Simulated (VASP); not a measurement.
# K2GaAgCl6 (Fm-3m) in VASP: single point with LDA

Aim: the single point of K2GaAgCl6 with LDA.

All numbers are computed with VASP 6.6.1; they aren't measurements. Logs are shortened: lines on timing, memory, paths and dates and some standing lists are left out, and cuts for length are marked.

## (1) The cell of the first run

Symmetry: Fm-3m, No. 225, cubic system. Conventional cell: a = 10.225 Å, b = 10.225 Å, c = 10.225 Å, α = 90.00°, β = 90.00°, γ = 90.00°. Within 4.8 Å of K (site symmetry -43m) lie 12 Cl at 3.62 Å and 4 Ga at 4.43 Å and 4 Ag at 4.43 Å. Ga (site symmetry m-3m) has 6 Cl at 2.41 Å within 3.2 Å. Ag (site symmetry m-3m) has 6 Cl at 2.71 Å within 3.6 Å. Cl (site symmetry 4mm) has 1 Ga at 2.41 Å and 1 Ag at 2.71 Å within 3.2 Å.

## (2) Single point, LDA

Input file POSCAR:

```
K2GaAgCl6
1.0
    0.0000000000      5.1125300000      5.1125300000
    5.1125300000      0.0000000000      5.1125300000
    5.1125300000      5.1125300000      0.0000000000
K Ga Ag Cl
2 1 1 6
Direct
    0.7500000000      0.7500000000      0.7500000000
    0.2500000000      0.2500000000      0.2500000000
    0.0000000000      0.0000000000      0.0000000000
    0.5000000000      0.5000000000      0.5000000000
    0.7647800000      0.2352200000      0.2352200000
    0.2352200000      0.2352200000      0.7647800000
    0.2352200000      0.7647800000      0.7647800000
    0.2352200000      0.7647800000      0.2352200000
    0.7647800000      0.2352200000      0.7647800000
    0.7647800000      0.7647800000      0.2352200000
```

Input file INCAR.step1:

```
ALGO = Normal
EDIFF = 1E-6
ENCUT = 400
GGA = CA
GGA_COMPAT = F
ISIF = 2
ISMEAR = 0
LASPH = T
LCHARG = T
LMAXMIX = 4
LORBIT = 11
LREAL = F
LWAVE = F
NBANDS = 53
NEDOS = 2001
NELM = 120
PREC = Accurate
SIGMA = 0.01
```

Input file KPOINTS.step1:

```
k-points
0
Gamma
  3 3 3
```

Input file INCAR.step2:

```
ALGO = Normal
EDIFF = 1E-6
ENCUT = 400
GGA = CA
GGA_COMPAT = F
ICHARG = 11
ISIF = 2
ISMEAR = -5
LASPH = T
LCHARG = F
LMAXMIX = 4
LORBIT = 10
LREAL = F
LWAVE = F
NEDOS = 1001
NELM = 120
PREC = Accurate
SIGMA = 0.01
```

Input file KPOINTS.step2:

```
k-points
0
Gamma
  5 5 5
```

Potentials or basis: VASP PAW LDA potentials, release 64 (K_sv, Ga_d, Ag, Cl).

Run with:

```
$ cat potpaw_LDA.64/K_sv/POTCAR potpaw_LDA.64/Ga_d/POTCAR potpaw_LDA.64/Ag/POTCAR potpaw_LDA.64/Cl/POTCAR > POTCAR
$ cp INCAR.step1 INCAR
$ cp KPOINTS.step1 KPOINTS
$ mpirun -np 1 vasp_std > vasp.out
$ cp INCAR.step2 INCAR
$ cp KPOINTS.step2 KPOINTS
$ mpirun -np 1 vasp_std > vasp.out
```

OUTCAR:

```text
EDIFF = 1E-6
   ENCUT = 400
   GGA = CA
   ICHARG = 11
   ISIF = 2
   ISMEAR = -5
   LASPH = T
   LORBIT = 10
   LREAL = F
   NELM = 120
   PREC = Accurate

 ion  position               nearest neighbor table
   1  0.750  0.750  0.750-
   2  0.250  0.250  0.250-
   3  0.000  0.000  0.000-   5 2.41   6 2.41   7 2.41   8 2.41   9 2.41  10 2.41
   4  0.500  0.500  0.500-   5 2.71   6 2.71   7 2.71   8 2.71   9 2.71  10 2.71
   5  0.765  0.235  0.235-   3 2.41   4 2.71
   6  0.235  0.235  0.765-   3 2.41   4 2.71
   7  0.235  0.765  0.765-   3 2.41   4 2.71
   8  0.235  0.765  0.235-   3 2.41   4 2.71
   9  0.765  0.235  0.765-   3 2.41   4 2.71
  10  0.765  0.765  0.235-   3 2.41   4 2.71

  LATTYP: Found a face centered cubic cell.
 ALAT       =    10.2250600000

  Lattice vectors:

 A1 = (   0.0000000000,   5.1125300000,   5.1125300000)
 A2 = (   5.1125300000,   0.0000000000,   5.1125300000)
 A3 = (   5.1125300000,   5.1125300000,   0.0000000000)

Analysis of symmetry for initial positions (statically):
=====================================================================
 Subroutine PRICEL returns:
 Original cell was already a primitive cell.

 Routine SETGRP: Setting up the symmetry group for a
 face centered cubic supercell.

 Subroutine GETGRP returns: Found 48 space group operations
 (whereof 48 operations were pure point group operations)
 out of a pool of 48 trial point group operations.

The static configuration has the point symmetry O_h .

Analysis of symmetry for dynamics (positions and initial velocities):
=====================================================================
 Subroutine PRICEL returns:
 Original cell was already a primitive cell.

 Routine SETGRP: Setting up the symmetry group for a
 face centered cubic supercell.

 Subroutine GETGRP returns: Found 48 space group operations
 (whereof 48 operations were pure point group operations)
 out of a pool of 48 trial point group operations.

The dynamic configuration has the point symmetry O_h .

 Subroutine INISYM returns: Found 48 space group operations
 (whereof 48 operations are pure point group operations),
 and found     1 'primitive' translations

----------------------------------------------------------------------------------------

                                     Primitive cell

  volume of cell :     267.2622

  direct lattice vectors                    reciprocal lattice vectors
     0.000000000  5.112530000  5.112530000    -0.097798937  0.097798937  0.097798937
     5.112530000  0.000000000  5.112530000     0.097798937 -0.097798937  0.097798937
     5.112530000  5.112530000  0.000000000     0.097798937  0.097798937 -0.097798937

  length of vectors
     7.230209264  7.230209264  7.230209264     0.169392728  0.169392728  0.169392728

  position of ions in fractional coordinates (direct lattice)
     0.750000000  0.750000000  0.750000000
     0.250000000  0.250000000  0.250000000
     0.000000000  0.000000000  0.000000000
     0.500000000  0.500000000  0.500000000
     0.764780000  0.235220000  0.235220000
     0.235220000  0.235220000  0.764780000
     0.235220000  0.764780000  0.764780000
     0.235220000  0.764780000  0.235220000
     0.764780000  0.235220000  0.764780000
     0.764780000  0.764780000  0.235220000

  ion indices of the primitive-cell ions
   primitive index   ion index
                 1           1
                 2           2
                 3           3
                 4           4
                 5           5
                 6           6
                 7           7
                 8           8
                 9           9
                10          10

----------------------------------------------------------------------------------------

 KPOINTS: k-points

Automatic generation of k-mesh.
 Grid dimensions read from file:
 generate k-points for:    5    5    5

 Generating k-lattice:

  Cartesian coordinates                     Fractional coordinates (reciprocal lattice)
    -0.019559787  0.019559787  0.019559787     0.200000000  0.000000000  0.000000000
     0.019559787 -0.019559787  0.019559787     0.000000000  0.200000000  0.000000000
     0.019559787  0.019559787 -0.019559787     0.000000000  0.000000000  0.200000000

  Length of vectors
     0.033878546  0.033878546  0.033878546

  Shift w.r.t. Gamma in fractional coordinates (k-lattice)
     0.000000000  0.000000000  0.000000000

 TETIRR: Found     24 inequivalent tetrahedra from      750

 Subroutine IBZKPT returns following result:
 ===========================================

 Found     10 irreducible k-points:

 Following reciprocal coordinates:
            Coordinates               Weight
  0.000000  0.000000  0.000000      1.000000
  0.200000  0.000000  0.000000      8.000000
  0.400000  0.000000  0.000000      8.000000
  0.200000  0.200000  0.000000      6.000000
  0.400000  0.200000  0.000000     24.000000
 -0.400000  0.200000  0.000000     24.000000
 -0.200000  0.200000  0.000000     12.000000
  0.400000  0.400000  0.000000      6.000000
 -0.400000  0.400000  0.000000     12.000000
 -0.400000  0.400000  0.200000     24.000000
   k-points           NKPTS =     10   k-points in BZ     NKDIM =     10   number of bands    NBANDS=     50
   number of dos      NEDOS =   1001   number of ions     NIONS =     10
   total plane-waves  NPLWV = 110592
   dimension x,y,z NGX =    48 NGY =   48 NGZ =   48
   dimension x,y,z NGXF=    96 NGYF=   96 NGZF=   96
   ions per type =               2   1   1   6
   NGX,Y,Z   is equivalent  to a cutoff of  11.04, 11.04, 11.04 a.u.
   NGXF,Y,Z  is equivalent  to a cutoff of  22.07, 22.07, 22.07 a.u.
 SYSTEM =  unknown system
   PREC   = accura    normal or accurate (medium, high low for compatibility)
   ISTART =      0    job   : 0-new  1-cont  2-samecut
   ICHARG =     11    charge: 1-file 2-atom 10-const
   ISPIN  =      1    spin polarized calculation?
   LNONCOLLINEAR =      F non collinear calculations
   LSORBIT =      F    spin-orbit coupling
   LASPH  =      T    aspherical Exc in radial PAW
   ENCUT  =  400.0 eV  29.40 Ry    5.42 a.u.  11.79 11.79 11.79*2*pi/ulx,y,z
   NELM   =    120;   NELMIN=  2; NELMDL=  0     # of ELM steps
   EDIFF  = 0.1E-05   stopping-criterion for ELM
   LREAL  =      F    real-space projection
   EDIFFG = 0.1E-04   stopping-criterion for IOM
   NSW    =      0    number of steps for IOM
   IBRION =     -1    ionic relax: 0-MD 1-quasi-New 2-CG
   NFREE  =      0    steps in history (QN), initial steepest desc. (CG)
   ISIF   =      2    stress and relaxation
   ISYM   =      2    0-nonsym 1-usesym 2-fastsym
   POTIM  = 0.5000    time-step for ionic-motion
   TEBEG  =    0.0;   TEEND  =   0.0 temperature during run
   PSTRESS=    0.0 pullay stress
   NELECT =      84.0000    total number of electrons
   NUPDOWN=      -1.0000    fix difference up-down
   EMIN   =  10.00;   EMAX   =-10.00  energy-range for DOS
   EFERMI =   0.00;   METHOD = LEGACY
   ISMEAR =    -5;   SIGMA  =   0.01  broadening in eV -4-tet -1-fermi 0-gaus
   EFERMI_NEDOS =   21; number of points for ismear=-14 and -15
   IALGO  =     38    algorithm
   IMIX   =      4    mixing-type and parameters
     AMIX     =   0.40;   BMIX     =  1.00
     AMIX_MAG =   1.60;   BMIX_MAG =  1.00
  volume/ion in A,a.u.               =      26.73       180.36
  Fermi-wavevector in a.u.,A,eV,Ry     =   1.113069  2.103395 16.856563  1.238922
  Thomas-Fermi vector in A             =   2.249650
   LORBIT       =     10    0 simple, 1 ext, 2 COOP (PROOUT), +10 PAW based schemes
   GGA     = CA    functional components
   LHFCALC =     F    Hartree Fock is set to
   AEXX    =    0.0000 exact exchange contribution
   IVDW    =     0    specifies the selected vdW correction
   LEPSILON=     F    determine dielectric tensor
   LRPA    =     F    only Hartree local field effects (RPA)
 non-spin polarized calculation
 Fermi weights with tetrahedron method with Bloechl corrections
  energy-cutoff  :      400.00
  volume of cell :      267.26
 maximum number of plane-waves:      4909

 number of electron      84.0000022 magnetization

 Free energy of the ion-electron system (eV)
  ---------------------------------------------------
  ext. energy  EPLUGINS =         0.00000000
  ---------------------------------------------------
  free energy    TOTEN  =       -36.04103064 eV

  energy without entropy =      -36.04103064  energy(sigma->0) =      -36.04103064

 E-fermi :   0.3537     XC(G=0):  -8.8313

 val. band max:        0.3519114041   @ k =   0.0000   0.0000   0.0000
 cond. band min:       1.0083131624   @ k =   0.0000   0.0000   0.0000
 fundamental gap:      0.6564017583
 Fermi energy:         0.3536996541

 k-point     1 :       0.0000    0.0000    0.0000
  band No.  band energies     occupation
      1     -27.9793      2.00000
      2     -27.9778      2.00000
      3     -14.2687      2.00000
      4     -14.2687      2.00000
      5     -14.0550      2.00000
      6     -13.8623      2.00000
[... 42 lines left out ...]
     49       6.5133      0.00000
     50       6.5136      0.00000
[... 475 lines left out ...]
     49       7.4277      0.00000
     50       7.7322      0.00000

------------------------ aborting loop because EDIFF is reached ----------------------------------------

  FORCE on cell =-STRESS in cart. coord.  units (eV):
  Direction    XX          YY          ZZ          XY          YZ          ZX
  --------------------------------------------------------------------------------------
  -------------------------------------------------------------------------------------
  Total       -6.6659673     -6.6659673     -6.6659673      0.0000000      0.0000000      0.0000000
  in kB      -39.9609824    -39.9609824    -39.9609824      0.0000000      0.0000000      0.0000000
  external PRESSURE =     -39.9609824 kB  Pullay stress =       0.0000000 kB

 VOLUME and BASIS-vectors are now :
 -----------------------------------------------------------------------------
  energy-cutoff  :      400.00
  volume of cell :      267.26
      direct lattice vectors                 reciprocal lattice vectors
     0.000000000  5.112530000  5.112530000    -0.097798937  0.097798937  0.097798937
     5.112530000  0.000000000  5.112530000     0.097798937 -0.097798937  0.097798937
     5.112530000  5.112530000  0.000000000     0.097798937  0.097798937 -0.097798937

 POSITION                                       TOTAL-FORCE (eV/Angst)
 -----------------------------------------------------------------------------------
      7.66879      7.66879      7.66879         0.000000     -0.000000      0.000000
      2.55626      2.55626      2.55626        -0.000000     -0.000000      0.000000
      0.00000      0.00000      0.00000         0.000000      0.000000      0.000000
      5.11253      5.11253      5.11253         0.000000      0.000000      0.000000
      2.40514      5.11253      5.11253        -0.004829      0.000000      0.000000
      5.11253      5.11253      2.40514         0.000000      0.000000     -0.004829
      7.81992      5.11253      5.11253         0.004829      0.000000      0.000000
      5.11253      2.40514      5.11253         0.000000     -0.004829      0.000000
      5.11253      7.81992      5.11253         0.000000      0.004829      0.000000
      5.11253      5.11253      7.81992         0.000000      0.000000      0.004829
 -----------------------------------------------------------------------------------
    total drift:                               -0.000000      0.000000      0.000000

  FREE ENERGIE OF THE ION-ELECTRON SYSTEM (eV)
  ---------------------------------------------------
  free  energy   TOTEN  =       -36.0410306372 eV

  energy  without entropy=      -36.0410306372  energy(sigma->0) =      -36.04103064

 total charge

# of ion       s       p       d       tot
------------------------------------------
    1        1.947   5.550   0.011   7.508
    2        1.947   5.550   0.011   7.508
    3        0.744   0.598  10.085  11.427
    4        0.210   0.162   9.324   9.696
    5        1.595   3.487   0.000   5.082
    6        1.595   3.487   0.000   5.082
    7        1.595   3.487   0.000   5.082
    8        1.595   3.487   0.000   5.082
    9        1.595   3.487   0.000   5.082
   10        1.595   3.487   0.000   5.082
--------------------------------------------------
tot         14.416  32.784  19.431  66.632
```

It took 2.2 min on 1 thread of Intel Xeon 8481C, shared host; peak memory 0.28 GiB.

What came out:

```
Valence electrons inside the program's atomic spheres : K 7.51; Ga 11.43; Ag 9.70; Cl 5.08
```
